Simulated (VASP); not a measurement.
# BN (Qingsongite) (F-43m) in VASP: G0W0 quasiparticle levels with PBE

Aim: the G0W0 quasiparticle levels of BN (Qingsongite) with PBE.

Program: VASP 6.6.1. These are calculated values, not measurements. Logs are shortened: lines on timing, memory, paths and dates and some standing lists are left out, and cuts for length are marked.

### 1 The cell of the first run

It takes space group F-43m (No. 216, cubic). Conventional cell: a = 3.615 Å, b = 3.615 Å, c = 3.615 Å, α = 90.00°, β = 90.00°, γ = 90.00°. Within 2.1 Å of B (site symmetry -43m) lie 4 N at 1.57 Å. Within 2.1 Å of N (site symmetry -43m) lie 4 B at 1.57 Å.

### 2 G0W0 quasiparticle levels, PBE

Contents of POSCAR:

```
BN
1.0
    0.0000000000      1.8075000000      1.8075000000
    1.8075000000      0.0000000000      1.8075000000
    1.8075000000      1.8075000000      0.0000000000
B N
1 1
Direct
    0.0000000000      0.0000000000      0.0000000000
    0.2500000000      0.2500000000      0.2500000000
```

Contents of INCAR.step1:

```
ALGO = Normal ; EDIFF = 1E-8
ENCUT = 500 ; GGA = PE
ISMEAR = 0 ; LASPH = T
LCHARG = F ; LREAL = F
LWAVE = T ; NELM = 80
PREC = Accurate ; SIGMA = 0.01
```

Contents of INCAR.step2:

```
ALGO = Exact ; EDIFF = 1E-8
ENCUT = 500 ; GGA = PE
ISMEAR = 0 ; ISTART = 1
LASPH = T ; LCHARG = F
LOPTICS = T ; LREAL = F
LWAVE = T ; NBANDS = 64
NELM = 1 ; PREC = Accurate
SIGMA = 0.01
```

Contents of INCAR.step3:

```
ALGO = EVGW0 ; EDIFF = 1E-8
ENCUT = 500 ; ENCUTGW = 100.0
GGA = PE ; ISMEAR = 0
ISTART = 1 ; LASPH = T
LCHARG = F ; LREAL = F
LWAVE = F ; NBANDS = 64
NBANDSGW = 12 ; NELMGW = 1
NOMEGA = 48 ; PREC = Accurate
PRECFOCK = Fast ; SIGMA = 0.01
```

Contents of KPOINTS:

```
k-points
0
Gamma
  6 6 6
```

Potentials or basis: VASP PAW PBE potentials, release 64 (B_GW, N_GW).

Started as:

```sh
> cat potpaw_PBE.64/B_GW/POTCAR potpaw_PBE.64/N_GW/POTCAR > POTCAR
> cp INCAR.step1 INCAR
> mpirun -np 1 vasp_std > vasp.out
> cp INCAR.step2 INCAR
> mpirun -np 1 vasp_std > vasp.out
> cp INCAR.step3 INCAR
> mpirun -np 1 vasp_std > vasp.out
```

OUTCAR:

```text
EDIFF = 1E-8
   ENCUT = 500
   ENCUTGW = 100.0
   GGA = PE
   ISMEAR = 0
   ISTART = 1
   LASPH = T
   LREAL = F
   NELMGW = 1
   PREC = Accurate
   PRECFOCK = Fast

 ion  position               nearest neighbor table
   1  0.000  0.000  0.000-   2 1.57   2 1.57   2 1.57   2 1.57
   2  0.250  0.250  0.250-   1 1.57   1 1.57   1 1.57   1 1.57

  LATTYP: Found a face centered cubic cell.
 ALAT       =     3.6150000000

  Lattice vectors:

 A1 = (   0.0000000000,   1.8075000000,   1.8075000000)
 A2 = (   1.8075000000,   0.0000000000,   1.8075000000)
 A3 = (   1.8075000000,   1.8075000000,   0.0000000000)

Analysis of symmetry for initial positions (statically):
=====================================================================
 Subroutine PRICEL returns:
 Original cell was already a primitive cell.

 Routine SETGRP: Setting up the symmetry group for a
 face centered cubic supercell.

 Subroutine GETGRP returns: Found 24 space group operations
 (whereof 24 operations were pure point group operations)
 out of a pool of 48 trial point group operations.

The static configuration has the point symmetry T_d .

Analysis of symmetry for dynamics (positions and initial velocities):
=====================================================================
 Subroutine PRICEL returns:
 Original cell was already a primitive cell.

 Routine SETGRP: Setting up the symmetry group for a
 face centered cubic supercell.

 Subroutine GETGRP returns: Found 24 space group operations
 (whereof 24 operations were pure point group operations)
 out of a pool of 48 trial point group operations.

The dynamic configuration has the point symmetry T_d .

 Subroutine INISYM returns: Found 24 space group operations
 (whereof 24 operations are pure point group operations),
 and found     1 'primitive' translations

----------------------------------------------------------------------------------------

                                     Primitive cell

  volume of cell :      11.8104

  direct lattice vectors                    reciprocal lattice vectors
     0.000000000  1.807500000  1.807500000    -0.276625173  0.276625173  0.276625173
     1.807500000  0.000000000  1.807500000     0.276625173 -0.276625173  0.276625173
     1.807500000  1.807500000  0.000000000     0.276625173  0.276625173 -0.276625173

  length of vectors
     2.556191014  2.556191014  2.556191014     0.479128854  0.479128854  0.479128854

  position of ions in fractional coordinates (direct lattice)
     0.000000000  0.000000000  0.000000000
     0.250000000  0.250000000  0.250000000

  ion indices of the primitive-cell ions
   primitive index   ion index
                 1           1
                 2           2

----------------------------------------------------------------------------------------

 KPOINTS: k-points

Automatic generation of k-mesh.
 Grid dimensions read from file:
 generate k-points for:    6    6    6

 Generating k-lattice:

  Cartesian coordinates                     Fractional coordinates (reciprocal lattice)
    -0.046104195  0.046104195  0.046104195     0.166666667  0.000000000  0.000000000
     0.046104195 -0.046104195  0.046104195     0.000000000  0.166666667  0.000000000
     0.046104195  0.046104195 -0.046104195     0.000000000  0.000000000  0.166666667

  Length of vectors
     0.079854809  0.079854809  0.079854809

  Shift w.r.t. Gamma in fractional coordinates (k-lattice)
     0.000000000  0.000000000  0.000000000

 Subroutine IBZKPT returns following result:
 ===========================================

 Found     16 irreducible k-points:

 Following reciprocal coordinates:
            Coordinates               Weight
  0.000000  0.000000  0.000000      1.000000
  0.166667  0.000000  0.000000      8.000000
  0.333333  0.000000  0.000000      8.000000
  0.500000  0.000000  0.000000      4.000000
  0.166667  0.166667  0.000000      6.000000
  0.333333  0.166667  0.000000     24.000000
[... 8 lines left out ...]
 -0.333333  0.333333  0.166667     24.000000
 -0.333333  0.500000  0.166667     12.000000
   k-points           NKPTS =     16   k-points in BZ     NKDIM =    216   number of bands    NBANDS=     64
   number of dos      NEDOS =    301   number of ions     NIONS =      2
   total plane-waves  NPLWV =   8000
   dimension x,y,z NGX =    20 NGY =   20 NGZ =   20
   dimension x,y,z NGXF=    40 NGYF=   40 NGZF=   40
   ions per type =               1   1
   NGX,Y,Z   is equivalent  to a cutoff of  13.01, 13.01, 13.01 a.u.
   NGXF,Y,Z  is equivalent  to a cutoff of  26.01, 26.01, 26.01 a.u.
 SYSTEM =  unknown system
   PREC   = accura    normal or accurate (medium, high low for compatibility)
   ISTART =      1    job   : 0-new  1-cont  2-samecut
   ICHARG =      0    charge: 1-file 2-atom 10-const
   ISPIN  =      1    spin polarized calculation?
   LNONCOLLINEAR =      F non collinear calculations
   LSORBIT =      F    spin-orbit coupling
   LASPH  =      T    aspherical Exc in radial PAW
   ENCUT  =  500.0 eV  36.75 Ry    6.06 a.u.   4.66  4.66  4.66*2*pi/ulx,y,z
   NELM   =     60;   NELMIN=  2; NELMDL=  0     # of ELM steps
   EDIFF  = 0.1E-07   stopping-criterion for ELM
   LREAL  =      F    real-space projection
   EDIFFG = 0.1E-06   stopping-criterion for IOM
   NSW    =      0    number of steps for IOM
   IBRION =     -1    ionic relax: 0-MD 1-quasi-New 2-CG
   NFREE  =      0    steps in history (QN), initial steepest desc. (CG)
   ISIF   =      0    stress and relaxation
   ISYM   =      3    0-nonsym 1-usesym 2-fastsym
   POTIM  = 0.5000    time-step for ionic-motion
   TEBEG  =    0.0;   TEEND  =   0.0 temperature during run
   PSTRESS=    0.0 pullay stress
   NELECT =       8.0000    total number of electrons
   NUPDOWN=      -1.0000    fix difference up-down
   EMIN   =  10.00;   EMAX   =-10.00  energy-range for DOS
   EFERMI =   0.00;   METHOD = LEGACY
   ISMEAR =     0;   SIGMA  =   0.01  broadening in eV -4-tet -1-fermi 0-gaus
   EFERMI_NEDOS =   21; number of points for ismear=-14 and -15
   IALGO  =     38    algorithm
   IMIX   =      4    mixing-type and parameters
     AMIX     =   0.40;   BMIX     =  1.00
     AMIX_MAG =   1.60;   BMIX_MAG =  1.00
  volume/ion in A,a.u.               =       5.91        39.85
  Fermi-wavevector in a.u.,A,eV,Ry     =   1.437749  2.716952 28.124920  2.067123
  Thomas-Fermi vector in A             =   2.556793
   LORBIT       =      0    0 simple, 1 ext, 2 COOP (PROOUT), +10 PAW based schemes
   GGA     = PE    functional components
   LHFCALC =     T    Hartree Fock is set to
   PRECFOCK=fast      Normal, Fast or Accurate (Low or Medium for compatibility)
   ENCUT4O =  -1.0   cutoff for four orbital integrals eV
   NKREDX  =     1    reduce k-point grid by
   NKREDY  =     1    reduce k-point grid by
   NKREDZ  =     1    reduce k-point grid by
   AEXX    =    1.0000 exact exchange contribution
   HFSCREEN=    0.0000 screening length (either q_TF or 0.3 A-1)
   HFSCREENC=   0.0000 screening length for correlation (either q_TF or 0.3 A-1)
   ENCUTFOCK=  -1.0 apply spherical cutoff to Coloumb kernel
   IVDW    =     0    specifies the selected vdW correction
   LEPSILON=     F    determine dielectric tensor
   LRPA    =     F    only Hartree local field effects (RPA)
   LRPAFORCE           =     F    calculate RPA forces
   ENCUTGW             = 100.0    cutoff for response function in eV
   ENCUTGWSOFT         =  80.0    soft cutoff for Coulomb kernel in GW response function in eV
   ENCUTLF             =  -1.0    cutoff for local field effects
   NELMGW              =     1    number of iterations in solving QP/BSE equation
   NELMHF              =     1    number of iterations in the inner HF iteration
   NKREDLFX            =     1    NKREDLFY  =   1   NKREDLFZ  =   1
 non-spin polarized calculation
 Gauss-broadening in eV      SIGMA  =   0.01
  energy-cutoff  :      500.00
  volume of cell :       11.81
 maximum number of plane-waves:       310
 NGX is ok and might be reduce to    20
  NGX = 12; NGY = 12; NGZ = 12
   NGX =  9   NGY =  9   NGZ =  9
 maximum number of plane-waves:        30
 NGX is ok and might be reduce to    10

 QP shifts <psi_nk| G(iteration)W_0 |psi_nk>: iteration 1
 for sc-GW calculations column KS-energies equals QP-energies in previous step
 and V_xc(KS)=  KS-energies - (<T + V_ion + V_H > + <T+V_H+V_ion>^1  + <V_x>^1)

 k-point   1 :       0.0000    0.0000    0.0000
  band No.  KS-energies  QP-energies   sigma(KS)   V_xc(KS)     V^pw_x(r,r')   Z            occupation Imag(sigma)

      1     -12.7708     -14.6310     -17.8843     -15.4869     -26.4952       0.7759       2.0000       1.4379
      2       7.4621       6.8954     -18.9703     -18.2849     -21.8897       0.8268       2.0000       0.0998
      3       7.4621       6.8954     -18.9703     -18.2849     -21.8897       0.8268       2.0000       0.0998
      4       7.4621       6.8954     -18.9703     -18.2849     -21.8897       0.8268       2.0000       0.0998
      5      16.2823      17.6736     -12.1146     -13.7846      -7.0051       0.8331       0.0000      -0.1051
      6      16.2823      17.6736     -12.1146     -13.7846      -7.0051       0.8331       0.0000      -0.1051
      7      16.2823      17.6736     -12.1146     -13.7846      -7.0051       0.8331       0.0000      -0.1051
      8      17.8091      19.0155     -13.9583     -15.4332      -8.3862       0.8180       0.0000      -0.1290
      9      32.2072      32.6893     -10.8319     -11.4393      -3.3078       0.7936       0.0000      -0.6045
     10      35.2401      36.4957     -11.8189     -13.3195      -5.4513       0.8367       0.0000      -0.5644
     11      35.2401      36.4957     -11.8189     -13.3195      -5.4513       0.8367       0.0000      -0.5644
     12      35.8428      36.3489     -10.4744     -11.0861      -3.0458       0.8274       0.0000      -0.9870

 k-point   2 :       0.1667    0.0000    0.0000
  band No.  KS-energies  QP-energies   sigma(KS)   V_xc(KS)     V^pw_x(r,r')   Z            occupation Imag(sigma)
[... 225 lines left out ...]
      1      -6.9591      -8.3486     -19.3158     -17.4710     -26.8907       0.7532       2.0000       0.6740
      2      -0.7329      -2.2017     -17.3231     -15.4496     -22.0864       0.7840       2.0000       0.2125
      3       1.2655       0.0243     -17.3463     -15.7962     -21.4336       0.8007       2.0000       0.1606
      4       1.3085       0.1191     -16.8011     -15.3220     -20.6300       0.8042       2.0000       0.1520
      5      15.2371      16.2818     -12.6355     -13.8859      -7.8372       0.8356       0.0000      -0.1025
      6      19.4794      20.6565     -12.1423     -13.5625      -6.6724       0.8289       0.0000      -0.1272
      7      22.5508      24.2104     -13.1120     -15.2024      -6.4424       0.7939       0.0000      -0.2151
      8      24.2577      26.0326     -13.3396     -15.5975      -6.4877       0.7861       0.0000      -0.2417
      9      27.0513      28.7798     -13.9980     -16.2150      -6.8218       0.7796       0.0000      -0.3292
     10      33.3532      34.8636     -11.9974     -13.8921      -4.2162       0.7972       0.0000      -0.7460
     11      37.6671      38.7238     -11.5748     -12.8555      -4.1894       0.8251       0.0000      -0.9788
     12      40.8019      42.0774     -11.3822     -12.9317      -3.8495       0.8232       0.0000      -1.0877
```

It took 27 s on 1 thread of Intel Xeon 6975P-C (Granite Rapids), shared host; peak memory 0.22 GiB.

Results:

```yaml
Band_gap_on_the_k_mesh_mean-field_level: 4.46 eV, indirect (least direct gap 8.82 eV)
Quasiparticle_gap: 5.74 eV
Least_direct_quasiparticle_gap: 10.78 eV
```

Caveat: the k points lie up to 0.50 Å⁻¹ apart; bands, screening cutoff and mesh are small and nothing is extrapolated, so the quasiparticle values aren't converged. A k mesh can miss the band edges.
